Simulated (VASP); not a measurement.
# ZnO (P1) in VASP: single point with PBE

Aim: the single point of ZnO with PBE.

Everything below comes from runs of VASP 6.6.1. Logs are shortened: lines on timing, memory, paths and dates and some standing lists are left out, and cuts for length are marked.

**1. The cell of the first run**

The typed cell holds 36 atoms: a = 7.764 Å, b = 7.764 Å, c = 7.764 Å, α = 78.63°, β = 78.63°, γ = 78.63°.

**2. Single point, PBE**

File INCAR:

```
ALGO = Normal ; EDIFF = 1E-6
ENCUT = 520 ; GGA = PE
ISIF = 2 ; ISMEAR = 0
LASPH = T ; LCHARG = T
LELF = T ; LREAL = Auto
LVHAR = T ; LWAVE = F
NBANDS = 186 ; NELM = 80
PREC = Accurate ; SIGMA = 0.02
```

File KPOINTS:

```
Automatic mesh
0
Gamma
  2 2 2
  0.5 0.5 0.5
```

File POSCAR:

```
ZnO
1.0
   -0.0000000001     -5.6800656690     -5.2931776513
   -4.9190811645      2.8400328345     -5.2931776513
    4.9190811645      2.8400328344     -5.2931776513
Zn O
18 18
Direct
    0.3887772354      0.0564986459      0.0544686111
    0.0557754354      0.3899567402      0.0543531256
    0.3890410198      0.7231638978      0.3876946725
    0.3890358079      0.3900091655      0.7208656748
    0.0553856860      0.0566412294      0.3878304060
    0.7224314735      0.7232569553      0.0544198214
    0.7222638899      0.3898068674      0.3875223416
    0.0557973069      0.7234938483      0.7210927667
    0.7221660712      0.0566374426      0.7209899824
    0.4446090673      0.4451565190      0.1100145370
    0.1113006918      0.7786610618      0.1100430992
    0.4444257577      0.1118415497      0.4433704217
    0.4449176789      0.7783482476      0.7770237057
    0.1111060131      0.4455103346      0.4433379744
    0.7778913594      0.1120202553      0.1097496601
    0.7778422011      0.7787552812      0.4432621183
    0.1113589157      0.1121948228      0.7766119606
    0.7780895716      0.4454351257      0.7765453039
    0.2626229785      0.9300454488      0.9279402458
    0.9293817350      0.2635606108      0.9280420556
    0.2626928252      0.5966317957      0.2612725434
    0.2626959527      0.2635881047      0.5945486034
    0.9292758591      0.9301323217      0.2612346041
    0.5960076562      0.5967150617      0.9280565773
    0.5959672371      0.2632639388      0.2613506544
    0.9293721344      0.5970322631      0.5947147103
    0.5958692441      0.9301149333      0.5947244900
    0.3182292774      0.3190326017      0.9833912268
    0.9848154682      0.6524019916      0.9835279315
    0.3179058586      0.9856738910      0.3169214162
    0.3182043088      0.6525258807      0.6501223177
    0.9847920599      0.3191755785      0.3168090601
    0.6512807352      0.9857057505      0.9834878553
    0.6515287983      0.6523867513      0.3167928556
    0.9847286880      0.9859981250      0.6503539651
    0.6515932410      0.3192245649      0.6501372934
```

Potentials or basis: VASP PAW PBE potentials, release 64 (Zn, O).

Run with:

```sh
cat potpaw_PBE.64/Zn/POTCAR potpaw_PBE.64/O/POTCAR > POTCAR
mpirun -np 1 vasp_std > vasp.out
```

OUTCAR:

```text
EDIFF = 1E-6
   ENCUT = 520
   GGA = PE
   ISIF = 2
   ISMEAR = 0
   LASPH = T
   LREAL = Auto
   NELM = 80
   PREC = Accurate

 ion  position               nearest neighbor table
   1  0.389  0.056  0.054-  30 2.00  33 2.00  28 2.00  19 2.01
   2  0.056  0.390  0.054-  29 2.00  32 2.00  28 2.00  20 2.01
   3  0.389  0.723  0.388-  31 2.00  34 2.00  30 2.00  21 2.01
   4  0.389  0.390  0.721-  31 2.00  36 2.00  28 2.00  22 2.01
   5  0.055  0.057  0.388-  35 2.00  32 2.00  30 2.00  23 2.01
   6  0.722  0.723  0.054-  34 2.00  29 2.00  33 2.00  24 2.01
[... 28 lines left out ...]
  35  0.985  0.986  0.650-   5 2.00   9 2.00   8 2.00  17 2.01
  36  0.652  0.319  0.650-   4 2.00   9 2.00   7 2.00  18 2.01

  LATTYP: Found a trigonal (rhomboedric) cell.
 ALAT       =     7.7640759690
 COS(alpha) =     0.1971795618

  Lattice vectors:

 A1 = (  -0.0000000001,  -5.6800656690,  -5.2931776513)
 A2 = (  -4.9190811645,   2.8400328345,  -5.2931776513)
 A3 = (   4.9190811645,   2.8400328344,  -5.2931776513)

Analysis of symmetry for initial positions (statically):
=====================================================================
 Subroutine PRICEL returns:
 Original cell was already a primitive cell.

 Routine SETGRP: Setting up the symmetry group for a
 trigonal (rhombohedral) supercell.

 Subroutine GETGRP returns: Found  1 space group operations
 (whereof  1 operations were pure point group operations)
 out of a pool of 12 trial point group operations.

The static configuration has the point symmetry C_1 .

Analysis of symmetry for dynamics (positions and initial velocities):
=====================================================================
 Subroutine PRICEL returns:
 Original cell was already a primitive cell.

 Routine SETGRP: Setting up the symmetry group for a
 trigonal (rhombohedral) supercell.

 Subroutine GETGRP returns: Found  1 space group operations
 (whereof  1 operations were pure point group operations)
 out of a pool of 12 trial point group operations.

The dynamic configuration has the point symmetry C_1 .

 Subroutine INISYM returns: Found  1 space group operations
 (whereof  1 operations are pure point group operations),
 and found     1 'primitive' translations

----------------------------------------------------------------------------------------

[... 144 lines left out ...]
   NFREE  =      0    steps in history (QN), initial steepest desc. (CG)
   ISIF   =      2    stress and relaxation
   ISYM   =      2    0-nonsym 1-usesym 2-fastsym
   POTIM  = 0.5000    time-step for ionic-motion
   TEBEG  =    0.0;   TEEND  =   0.0 temperature during run
   PSTRESS=    0.0 pullay stress
   NELECT =     324.0000    total number of electrons
   NUPDOWN=      -1.0000    fix difference up-down
   EMIN   =  10.00;   EMAX   =-10.00  energy-range for DOS
   EFERMI =   0.00;   METHOD = LEGACY
   ISMEAR =     0;   SIGMA  =   0.02  broadening in eV -4-tet -1-fermi 0-gaus
   EFERMI_NEDOS =   21; number of points for ismear=-14 and -15
   IALGO  =     38    algorithm
   IMIX   =      4    mixing-type and parameters
     AMIX     =   0.40;   BMIX     =  1.00
     AMIX_MAG =   1.60;   BMIX_MAG =  1.00
  volume/ion in A,a.u.               =      12.32        83.17
  Fermi-wavevector in a.u.,A,eV,Ry     =   1.474229  2.785888 29.570219  2.173350
  Thomas-Fermi vector in A             =   2.589025
   LORBIT       =      0    0 simple, 1 ext, 2 COOP (PROOUT), +10 PAW based schemes
   GGA     = PE    functional components
   LHFCALC =     F    Hartree Fock is set to
   AEXX    =    0.0000 exact exchange contribution
   IVDW    =     0    specifies the selected vdW correction
   LEPSILON=     F    determine dielectric tensor
   LRPA    =     F    only Hartree local field effects (RPA)
 non-spin polarized calculation
 Gauss-broadening in eV      SIGMA  =   0.02
  energy-cutoff  :      520.00
  volume of cell :      443.69
 maximum number of plane-waves:     11981
 NGX is ok and might be reduce to    60
   NGX = 29   NGY = 29   NGZ = 29

 number of electron     323.9999878 magnetization

 Free energy of the ion-electron system (eV)
  ---------------------------------------------------
  ext. energy  EPLUGINS =         0.00000000
  ---------------------------------------------------
  free energy    TOTEN  =      -160.77551837 eV

  energy without entropy =     -160.77551837  energy(sigma->0) =     -160.77551837

 E-fermi :   0.9337     XC(G=0): -10.7261

 val. band max:        0.7878709852   @ k =   0.2500   0.2500   0.2500
 cond. band min:       2.7577065562   @ k =   0.2500   0.2500   0.2500
 fundamental gap:      1.9698355709
 Fermi energy:         0.9336614927

 k-point     1 :       0.2500    0.2500    0.2500
  band No.  band energies     occupation
      1     -16.8302      2.00000
      2     -16.4747      2.00000
      3     -16.4738      2.00000
      4     -16.4733      2.00000
      5     -16.3586      2.00000
      6     -16.3369      2.00000
[... 697 lines left out ...]
    173       6.8911      0.00000
    174       7.3001      0.00000
 [bands above 174 left out]

------------------------ aborting loop because EDIFF is reached ----------------------------------------

  FORCE on cell =-STRESS in cart. coord.  units (eV):
  Direction    XX          YY          ZZ          XY          YZ          ZX
  --------------------------------------------------------------------------------------
  -------------------------------------------------------------------------------------
  Total        2.6483726      2.6549945      2.3575963     -0.0112744      0.0072949     -0.0314099
  in kB        9.5634502      9.5873625      8.5134377     -0.0407127      0.0263423     -0.1134234
  external PRESSURE =       9.2214168 kB  Pullay stress =       0.0000000 kB

 VOLUME and BASIS-vectors are now :
 -----------------------------------------------------------------------------
  energy-cutoff  :      520.00
  volume of cell :      443.69
      direct lattice vectors                 reciprocal lattice vectors
    -0.000000000 -5.680065669 -5.293177651    -0.000000000 -0.117369535 -0.062974144
    -4.919081164  2.840032835 -5.293177651    -0.101644999  0.058684768 -0.062974144
     4.919081164  2.840032834 -5.293177651     0.101644999  0.058684768 -0.062974144

 POSITION                                       TOTAL-FORCE (eV/Angst)
 -----------------------------------------------------------------------------------
     -0.00999     -1.89313     -2.64524        -0.003704     -0.003019      0.001252
     -1.65086      0.94505     -2.64704         0.000477     -0.000833      0.002012
     -1.65020      0.94510     -7.93923        -0.003254      0.000773      0.005317
      1.62751      0.94517     -7.93929         0.001678     -0.001857     -0.001635
      1.62915      0.94772     -2.64583        -0.002861     -0.004263      0.002360
     -3.29006     -1.89483     -7.94034        -0.003560     -0.000047      0.007342
[... 28 lines left out ...]
     -1.65106     -0.94603    -13.87385         0.003973     -0.002677      0.007538
      1.62779     -0.94807     -8.58000         0.004336      0.001184      0.004506
 -----------------------------------------------------------------------------------
    total drift:                               -0.005169     -0.005543      0.047242

  FREE ENERGIE OF THE ION-ELECTRON SYSTEM (eV)
  ---------------------------------------------------
  free  energy   TOTEN  =      -160.7755183732 eV

  energy  without entropy=     -160.7755183732  energy(sigma->0) =     -160.77551837
```

OSZICAR:

```text
N       E                     dE             d eps       ncg     rms          rms(c)
DAV:   1     0.463001732851E+04    0.46300E+04   -0.14303E+05  1488   0.253E+03
DAV:   2     0.942323889414E+03   -0.36877E+04   -0.35463E+04  1488   0.699E+02
DAV:   3    -0.595695966714E+02   -0.10019E+04   -0.96393E+03  1546   0.282E+02
DAV:   4    -0.185991876859E+03   -0.12642E+03   -0.12476E+03  1648   0.106E+02
DAV:   5    -0.189875792632E+03   -0.38839E+01   -0.38531E+01  1640   0.193E+01    0.421E+01
DAV:   6    -0.158867683617E+03    0.31008E+02   -0.12295E+02  2380   0.768E+01    0.246E+01
DAV:   7    -0.161204939214E+03   -0.23373E+01   -0.31005E+01  1596   0.211E+01    0.154E+01
DAV:   8    -0.161813462600E+03   -0.60852E+00   -0.13880E+01  2128   0.131E+01    0.714E+00
DAV:   9    -0.160715288155E+03    0.10982E+01   -0.39791E+00  2464   0.122E+01    0.144E+00
DAV:  10    -0.160775773789E+03   -0.60486E-01   -0.10278E+00  1584   0.265E+00    0.490E-01
DAV:  11    -0.160775733427E+03    0.40362E-04   -0.16206E-02  1656   0.570E-01    0.269E-01
DAV:  12    -0.160775377915E+03    0.35551E-03   -0.33581E-03  2072   0.445E-01    0.124E-01
DAV:  13    -0.160775504041E+03   -0.12613E-03   -0.75730E-04  1928   0.142E-01    0.786E-02
DAV:  14    -0.160775562684E+03   -0.58643E-04   -0.15302E-04  1624   0.527E-02    0.644E-02
DAV:  15    -0.160775532934E+03    0.29750E-04   -0.42447E-05  2448   0.508E-02    0.429E-02
DAV:  16    -0.160775521370E+03    0.11564E-04   -0.76578E-05  1920   0.313E-02    0.162E-02
DAV:  17    -0.160775518052E+03    0.33177E-05   -0.24506E-05  1840   0.183E-02    0.417E-03
DAV:  18    -0.160775518373E+03   -0.32126E-06   -0.57699E-06  1464   0.106E-02
   1 F= -.16077552E+03 E0= -.16077552E+03  d E =-.453308E-25
```

stdout:

```text
POSCAR found type information on POSCAR ZnO
 POSCAR found :  2 types and      36 ions
 scaLAPACK will be used
 LDA part: xc-table for (Slater+PW92), standard interpolation
 POSCAR, INCAR and KPOINTS ok, starting setup
 FFT: planning ... GRIDC
 FFT: planning ... GRID_SOFT
 FFT: planning ... GRID
 WAVECAR not read
 entering main loop
```

It took 12 min on 1 thread of Intel Xeon Platinum 8259CL at 2.50GHz (Skylake/Cascade Lake), shared host; peak memory 0.6 GiB.

Results:

```
Free energy            : -160.7755 eV
Pressure               : 0.9 GPa
Largest force          : 0.035 eV/Å
Band gap on the k mesh : 1.97 eV
```

Forces in eV/Å, atoms in the order of the input:
```
Zn  -0.004 -0.003  0.001
Zn   0.000 -0.001  0.002
Zn  -0.003  0.001  0.005
Zn   0.002 -0.002 -0.002
Zn  -0.003 -0.004  0.002
Zn  -0.004  0.000  0.007
Zn   0.002  0.001 -0.004
Zn   0.000  0.000  0.005
Zn  -0.001  0.001 -0.002
Zn  -0.006 -0.001  0.004
Zn  -0.005 -0.001  0.006
Zn  -0.008 -0.001  0.002
Zn  -0.027  0.013  0.017
Zn  -0.001 -0.002  0.004
Zn   0.000  0.000  0.002
Zn  -0.001  0.000  0.001
Zn   0.001  0.000  0.002
Zn  -0.001  0.002  0.003
O   -0.001 -0.001 -0.006
O   -0.001  0.000  0.001
O   -0.003  0.001 -0.012
O    0.002  0.003 -0.002
O    0.001  0.004 -0.007
O    0.016 -0.010 -0.013
O    0.001  0.000 -0.002
O   -0.002  0.000 -0.002
O    0.001 -0.005 -0.004
O    0.004  0.002  0.000
O    0.000 -0.001 -0.006
O    0.003 -0.001 -0.002
O    0.009  0.001 -0.007
O    0.008  0.001 -0.001
O    0.004 -0.002 -0.005
O    0.008  0.005 -0.002
O    0.004 -0.003  0.008
O    0.004  0.001  0.005
```

Caveat: a shifted mesh leaves out Γ, where band edges can lie.
